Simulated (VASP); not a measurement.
# RbCoAs2Ir (I-4m2) in VASP: electric field gradients with PBEsol

Aim: the electric field gradients of RbCoAs2Ir with PBEsol.

All numbers are computed with VASP 6.6.1; they aren't measurements. Logs are shortened: lines on timing, memory, paths and dates and some standing lists are left out, and cuts for length are marked.

## (1) The cell of the first run

The structure is tetragonal, space group I-4m2 (No. 119). The conventional cell has a = 3.862 Å, b = 3.862 Å, c = 14.066 Å, α = 90.00°, β = 90.00°, γ = 90.00°. Rb (site symmetry -4m2) has 8 As at 3.46 Å and 4 Rb at 3.86 Å and 4 Co at 4.01 Å and 4 Ir at 4.01 Å within 4.6 Å. Within 3.1 Å of Co (site symmetry -4m2) lie 4 As at 2.38 Å and 4 Ir at 2.73 Å. Within 3.1 Å of As (site symmetry 2mm) lie 2 Co at 2.38 Å and 2 Ir at 2.38 Å. Ir (site symmetry -4m2) has 4 As at 2.38 Å and 4 Co at 2.73 Å within 3.1 Å.

## (2) Electric field gradients, PBEsol

File INCAR:

```
SYSTEM = RbCoAs2Ir
PREC = Accurate
ENCUT = 520
EDIFF = 1E-8
ISMEAR = -1
SIGMA = 0.15
LREAL = .False.
LASPH = .True.
NELM = 80
ALGO = Fast
ISIF = 2
LWAVE = .False.
LCHARG = .False.
GGA = PS
LEFG = .True.
NBANDS = 26
```

File KPOINTS:

```
Automatic mesh
0
Gamma
  12 12 12
  0 0 0
```

File POSCAR:

```
RbCoAs2Ir
1.0
   -1.9309638805      1.9309638805      7.0329918162
    1.9309638805     -1.9309638805      7.0329918162
    1.9309638805      1.9309638805     -7.0329918162
Rb Co As Ir
1 1 2 1
Direct
    0.0000000000      0.0000000000      0.0000000000
    0.2500000000      0.7500000000      0.5000000000
    0.3484993735      0.3484993735      0.0000000000
    0.6515006265      0.6515006265      0.0000000000
    0.7500000000      0.2500000000      0.5000000000
```

Potentials or basis: VASP PAW PBE potentials, release 64 (Rb_sv, Co, As, Ir).

Command:

```
$ cat potpaw_PBE.64/Rb_sv/POTCAR potpaw_PBE.64/Co/POTCAR potpaw_PBE.64/As/POTCAR potpaw_PBE.64/Ir/POTCAR > POTCAR
$ mpirun -np 1 vasp_std > vasp.out
```

OUTCAR:

```text
SYSTEM = RbCoAs2Ir
   PREC = Accurate
   ENCUT = 520
   EDIFF = 1E-8
   ISMEAR = -1
   LREAL = .False.
   LASPH = .True.
   NELM = 80
   ISIF = 2
   GGA = PS

 ion  position               nearest neighbor table
   1  0.000  0.000  0.000-   4 3.46   4 3.46   4 3.46   3 3.46   4 3.46   3 3.46   3 3.46   3 3.46
                             2 4.01   5 4.01   5 4.01   2 4.01   5 4.01   2 4.01   2 4.01   5 4.01
   2  0.250  0.750  0.500-   4 2.38   3 2.38   3 2.38   4 2.38   5 2.73   5 2.73   5 2.73   5 2.73
                             1 4.01   1 4.01   1 4.01   1 4.01
   3  0.348  0.348  0.000-   2 2.38   5 2.38   2 2.38   5 2.38   1 3.46   1 3.46   1 3.46   1 3.46

   4  0.652  0.652  0.000-   2 2.38   5 2.38   2 2.38   5 2.38   1 3.46   1 3.46   1 3.46   1 3.46

   5  0.750  0.250  0.500-   4 2.38   3 2.38   3 2.38   4 2.38   2 2.73   2 2.73   2 2.73   2 2.73
                             1 4.01   1 4.01   1 4.01   1 4.01

  LATTYP: Found a body centered tetragonal cell.
 ALAT       =     3.8619277610
 C/A-ratio  =     3.6422182140

  Lattice vectors:

 A1 = (  -1.9309638805,   1.9309638805,   7.0329918162)
 A2 = (   1.9309638805,  -1.9309638805,   7.0329918162)
 A3 = (   1.9309638805,   1.9309638805,  -7.0329918162)

Analysis of symmetry for initial positions (statically):
=====================================================================
 Subroutine PRICEL returns:
 Original cell was already a primitive cell.

 Routine SETGRP: Setting up the symmetry group for a
 body centered tetragonal supercell.

 Subroutine GETGRP returns: Found  8 space group operations
 (whereof  8 operations were pure point group operations)
 out of a pool of 16 trial point group operations.

The static configuration has the point symmetry D_2d.

Analysis of symmetry for dynamics (positions and initial velocities):
=====================================================================
 Subroutine PRICEL returns:
 Original cell was already a primitive cell.

 Routine SETGRP: Setting up the symmetry group for a
 body centered tetragonal supercell.

 Subroutine GETGRP returns: Found  8 space group operations
 (whereof  8 operations were pure point group operations)
 out of a pool of 16 trial point group operations.

The dynamic configuration has the point symmetry D_2d.

 Subroutine INISYM returns: Found  8 space group operations
 (whereof  8 operations are pure point group operations),
 and found     1 'primitive' translations

----------------------------------------------------------------------------------------

                                     Primitive cell

  volume of cell :     104.8935

  direct lattice vectors                    reciprocal lattice vectors
    -1.930963881  1.930963881  7.032991816     0.000000000  0.258938039  0.071093499
     1.930963881 -1.930963881  7.032991816     0.258938039  0.000000000  0.071093499
     1.930963881  1.930963881 -7.032991816     0.258938039  0.258938039  0.000000000

  length of vectors
     7.544548820  7.544548820  7.544548820     0.268520378  0.268520378  0.366193686

  position of ions in fractional coordinates (direct lattice)
     0.000000000  0.000000000  0.000000000
     0.250000000  0.750000000  0.500000000
     0.348499373  0.348499373  0.000000000
     0.651500627  0.651500627  0.000000000
     0.750000000  0.250000000  0.500000000

  ion indices of the primitive-cell ions
   primitive index   ion index
                 1           1
                 2           2
                 3           3
                 4           4
                 5           5

----------------------------------------------------------------------------------------

 KPOINTS: Automatic mesh

Automatic generation of k-mesh.
 Grid dimensions read from file:
 generate k-points for:   12   12   12

 Generating k-lattice:

  Cartesian coordinates                     Fractional coordinates (reciprocal lattice)
     0.000000000  0.021578170  0.005924458     0.083333333  0.000000000 -0.000000000
     0.021578170  0.000000000  0.005924458     0.000000000  0.083333333 -0.000000000
     0.021578170  0.021578170  0.000000000     0.000000000  0.000000000  0.083333333

  Length of vectors
     0.022376698  0.022376698  0.030516141

  Shift w.r.t. Gamma in fractional coordinates (k-lattice)
     0.000000000  0.000000000  0.000000000

 Subroutine IBZKPT returns following result:
 ===========================================

 Found    163 irreducible k-points:

 Following reciprocal coordinates:
            Coordinates               Weight
  0.000000  0.000000  0.000000      1.000000
  0.083333  0.000000 -0.000000      8.000000
  0.166667  0.000000  0.000000      8.000000
  0.250000  0.000000 -0.000000      8.000000
  0.333333 -0.000000  0.000000      8.000000
  0.416667  0.000000  0.000000      8.000000
[... 16 lines left out ...]
  0.500000  0.166667  0.000000     16.000000
 -0.416667  0.166667 -0.000000     16.000000
 [... further k-points ...]
   k-points           NKPTS =    163   k-points in BZ     NKDIM =    163   number of bands    NBANDS=     26
   number of dos      NEDOS =    301   number of ions     NIONS =      5
   total plane-waves  NPLWV = 175616
   dimension x,y,z NGX =    56 NGY =   56 NGZ =   56
   dimension x,y,z NGXF=   112 NGYF=  112 NGZF=  112
   ions per type =               1   1   2   1
   NGX,Y,Z   is equivalent  to a cutoff of  12.34, 12.34, 12.34 a.u.
   NGXF,Y,Z  is equivalent  to a cutoff of  24.68, 24.68, 24.68 a.u.
 SYSTEM =  RbCoAs2Ir
   PREC   = accura    normal or accurate (medium, high low for compatibility)
   ISTART =      0    job   : 0-new  1-cont  2-samecut
   ICHARG =      2    charge: 1-file 2-atom 10-const
   ISPIN  =      1    spin polarized calculation?
   LNONCOLLINEAR =      F non collinear calculations
   LSORBIT =      F    spin-orbit coupling
   LASPH  =      T    aspherical Exc in radial PAW
   ENCUT  =  520.0 eV  38.22 Ry    6.18 a.u.  14.03 14.03 14.03*2*pi/ulx,y,z
   NELM   =     80;   NELMIN=  2; NELMDL= -5     # of ELM steps
   EDIFF  = 0.1E-07   stopping-criterion for ELM
   LREAL  =      F    real-space projection
   EDIFFG = 0.1E-06   stopping-criterion for IOM
   NSW    =      0    number of steps for IOM
   IBRION =     -1    ionic relax: 0-MD 1-quasi-New 2-CG
   NFREE  =      0    steps in history (QN), initial steepest desc. (CG)
   ISIF   =      2    stress and relaxation
   ISYM   =      2    0-nonsym 1-usesym 2-fastsym
   POTIM  = 0.5000    time-step for ionic-motion
   TEBEG  =    0.0;   TEEND  =   0.0 temperature during run
   PSTRESS=    0.0 pullay stress
   NELECT =      37.0000    total number of electrons
   NUPDOWN=      -1.0000    fix difference up-down
   EMIN   =  10.00;   EMAX   =-10.00  energy-range for DOS
   EFERMI =   0.00;   METHOD = LEGACY
   ISMEAR =    -1;   SIGMA  =   0.15  broadening in eV -4-tet -1-fermi 0-gaus
   EFERMI_NEDOS =   21; number of points for ismear=-14 and -15
   IALGO  =     68    algorithm
   IMIX   =      4    mixing-type and parameters
     AMIX     =   0.40;   BMIX     =  1.00
     AMIX_MAG =   1.60;   BMIX_MAG =  1.00
  volume/ion in A,a.u.               =      20.98       141.57
  Fermi-wavevector in a.u.,A,eV,Ry     =   1.156714  2.185872 18.204418  1.337987
  Thomas-Fermi vector in A             =   2.293332
   LORBIT       =      0    0 simple, 1 ext, 2 COOP (PROOUT), +10 PAW based schemes
   GGA     = PS    functional components
   LHFCALC =     F    Hartree Fock is set to
   AEXX    =    0.0000 exact exchange contribution
   IVDW    =     0    specifies the selected vdW correction
   LEPSILON=     F    determine dielectric tensor
   LRPA    =     F    only Hartree local field effects (RPA)
 non-spin polarized calculation
 RMM-DIIS sequential band-by-band and
  energy-cutoff  :      520.00
  volume of cell :      104.89
 maximum number of plane-waves:      2847
   NGX = 29   NGY = 29   NGZ = 29

 number of electron      36.9999999 magnetization

 Free energy of the ion-electron system (eV)
  ---------------------------------------------------
  ext. energy  EPLUGINS =         0.00000000
  ---------------------------------------------------
  free energy    TOTEN  =       -30.86505717 eV

  energy without entropy =      -30.72389150  energy(sigma->0) =      -30.79447434

 E-fermi :   5.1642     XC(G=0): -10.3079

 val. band max:        5.1619812957   @ k =   0.4167   0.2500   0.0000
 cond. band min:       5.1835159622   @ k =  -0.4167  -0.4167   0.3333
 fundamental gap:      0.0215346664
 Fermi energy:         5.1642418045

 k-point     1 :       0.0000    0.0000    0.0000
  band No.  band energies     occupation
      1     -22.5160      2.00000
      2      -7.9423      2.00000
      3      -7.2983      2.00000
      4      -6.4575      2.00000
      5      -6.4575      2.00000
      6      -5.8351      2.00000
[... 18 lines left out ...]
     25       9.3994      0.00000
     26      10.7386      0.00000

 k-point     2 :       0.0833    0.0000   -0.0000
  band No.  band energies     occupation
      1     -22.5130      2.00000
      2      -7.9107      2.00000
      3      -7.2611      2.00000
      4      -6.4904      2.00000
      5      -6.4527      2.00000
      6      -5.8568      2.00000
[... 18 lines left out ...]
     25       9.5355      0.00000
     26      10.7801      0.00000

 k-point     3 :       0.1667    0.0000    0.0000
  band No.  band energies     occupation
      1     -22.5047      2.00000
      2      -7.8215      2.00000
      3      -7.1686      2.00000
      4      -6.5597      2.00000
      5      -6.4396      2.00000
      6      -5.9213      2.00000
[... 572 lines left out ...]
 k-point    23 :       0.5000    0.1667    0.0000
  band No.  band energies     occupation
      1     -22.4599      2.00000
      2      -7.4270      2.00000
      3      -6.6436      2.00000
      4      -6.5741      2.00000
      5      -6.5406      2.00000
      6      -6.2081      2.00000
[... 18 lines left out ...]
     25      10.3384      0.00000
     26      10.8041      0.00000

 k-point    24 :      -0.4167    0.1667   -0.0000
  band No.  band energies     occupation
      1     -22.4630      2.00000
      2      -7.4419      2.00000
      3      -6.7393      2.00000
      4      -6.5722      2.00000
      5      -6.4301      2.00000
      6      -6.2566      2.00000
[... 18 lines left out ...]
     25      10.2497      0.00000
     26      10.6901      0.00000

 [... further k-points ...]

------------------------ aborting loop because EDIFF is reached ----------------------------------------

  FORCE on cell =-STRESS in cart. coord.  units (eV):
  Direction    XX          YY          ZZ          XY          YZ          ZX
  --------------------------------------------------------------------------------------
  -------------------------------------------------------------------------------------
  Total        0.2939899      0.2939899      0.2612462      0.0000000      0.0000000      0.0000000
  in kB        4.4904994      4.4904994      3.9903602      0.0000000      0.0000000      0.0000000
  external PRESSURE =       4.3237864 kB  Pullay stress =       0.0000000 kB

 VOLUME and BASIS-vectors are now :
 -----------------------------------------------------------------------------
  energy-cutoff  :      520.00
  volume of cell :      104.89
      direct lattice vectors                 reciprocal lattice vectors
    -1.930963881  1.930963881  7.032991816     0.000000000  0.258938039  0.071093499
     1.930963881 -1.930963881  7.032991816     0.258938039  0.000000000  0.071093499
     1.930963881  1.930963881 -7.032991816     0.258938039  0.258938039  0.000000000

 POSITION                                       TOTAL-FORCE (eV/Angst)
 -----------------------------------------------------------------------------------
      0.00000      0.00000      0.00000         0.000000      0.000000      0.000000
      1.93096      0.00000      3.51650         0.000000      0.000000      0.000000
      0.00000      0.00000      4.90199        -0.000000     -0.000000      0.075710
      0.00000      0.00000      9.16400         0.000000      0.000000     -0.075710
      0.00000      1.93096      3.51650         0.000000      0.000000      0.000000
 -----------------------------------------------------------------------------------
    total drift:                               -0.000000      0.000000      0.000000

  FREE ENERGIE OF THE ION-ELECTRON SYSTEM (eV)
  ---------------------------------------------------
  free  energy   TOTEN  =       -30.8650571728 eV

  energy  without entropy=      -30.7238915033  energy(sigma->0) =      -30.79447434

 Electric field gradients (V/A^2)
---------------------------------------------------------------------
 ion       V_xx      V_yy      V_zz      V_xy      V_xz      V_yz
---------------------------------------------------------------------
   1      16.775    16.775   -33.550     0.000     0.000     0.000
   2       1.912     1.912    -3.824     0.002     0.001     0.001
   3      25.489    25.599   -51.088    -0.000    -0.000    -0.000
   4      25.599    25.489   -51.088    -0.000    -0.000    -0.000
   5     -73.195   -73.195   146.390    -0.000    -0.000    -0.000
---------------------------------------------------------------------

 Electric field gradients after diagonalization (V/A^2)
 (convention: |V_zz| > |V_xx| > |V_yy|)
----------------------------------------------------------------------
 ion       V_xx      V_yy      V_zz     asymmetry (V_yy - V_xx)/ V_zz
----------------------------------------------------------------------
   1      16.775    16.775   -33.550       0.000
   2       1.915     1.910    -3.824       0.001
   3      25.599    25.489   -51.088       0.002
   4      25.599    25.489   -51.088       0.002
   5     -73.195   -73.195   146.390       0.000
----------------------------------------------------------------------

           NMR quadrupolar parameters

 Cq : quadrupolar parameter    Cq=e*Q*V_zz/h
 eta: asymmetry parameters     (V_yy - V_xx)/ V_zz
 Q  : nuclear electric quadrupole moment in mb (millibarn)
----------------------------------------------------------------------
 ion       Cq(MHz)       eta       Q (mb)
----------------------------------------------------------------------
   1      -0.081       0.000       1.000
   2      -0.009       0.001       1.000
   3      -0.124       0.002       1.000
   4      -0.124       0.002       1.000
   5       0.354       0.000       1.000
----------------------------------------------------------------------
```

It took 55 min on 1 thread of Oxide Virtual Turin-like, shared host; peak memory 0.8 GiB.

Results:

* Free energy: -30.8651 eV
* Pressure: 0.4 GPa
* Largest force: 0.076 eV/Å
* Band gap on the k mesh: zero (an odd number of electrons rules out a gap without spin polarisation)
* Largest electric field gradient by atom: Rb -33.5; Co -3.8; As -51.1; Ir +146.4 V/Å²

Forces on the atoms (eV/Å):
```
Rb   0.000  0.000  0.000
Co   0.000  0.000  0.000
As   0.000  0.000  0.076
As   0.000  0.000 -0.076
Ir   0.000  0.000  0.000
```

Levels at points of the mesh, in eV from the Fermi level:
```csv
k point,band 14,band 15,band 16,band 17,band 18,band 19,band 20,band 21,band 22,band 23
"(0.00, 0.00, 0.00)",-2.18,-1.28,-0.70,-0.36,-0.36,0.21,1.47,2.24,2.70,2.99
"(0.50, 0.00, 0.00)",-2.23,-2.12,-2.08,-1.56,-1.41,0.71,0.98,1.73,2.16,3.32
"(0.50, 0.50, 0.00)",-2.89,-2.45,-2.20,-1.44,-1.11,-1.06,-1.06,0.39,0.85,3.95
"(0.50, 0.50, 0.50)",-1.84,-0.81,-0.71,-0.65,-0.28,-0.28,0.21,2.83,2.83,3.07
```

Electric field gradients, principal values (V/Å²):
| atom | least | middle | greatest (by size) |
| --- | --- | --- | --- |
| 1 Rb | 16.775 | 16.775 | -33.550 |
| 2 Co | 1.910 | 1.915 | -3.824 |
| 3 As | 25.489 | 25.599 | -51.088 |
| 4 As | 25.489 | 25.599 | -51.088 |
| 5 Ir | -73.195 | -73.195 | 146.390 |

Caveat: without QUAD_EFG the Cq values of the log hold for a quadrupole moment of 1 mb, not for the nuclei; the PAW data sets were made with another functional, which shifts forces and pressure a little; spin-orbit coupling is left out, which moves the levels of the heavy elements; the run has no spin polarisation. Spin polarisation is off, so any magnetic state and its effect on volume and gap are missing.

The gap in the log of VASP goes by the Fermi energy; the results here count the filled bands.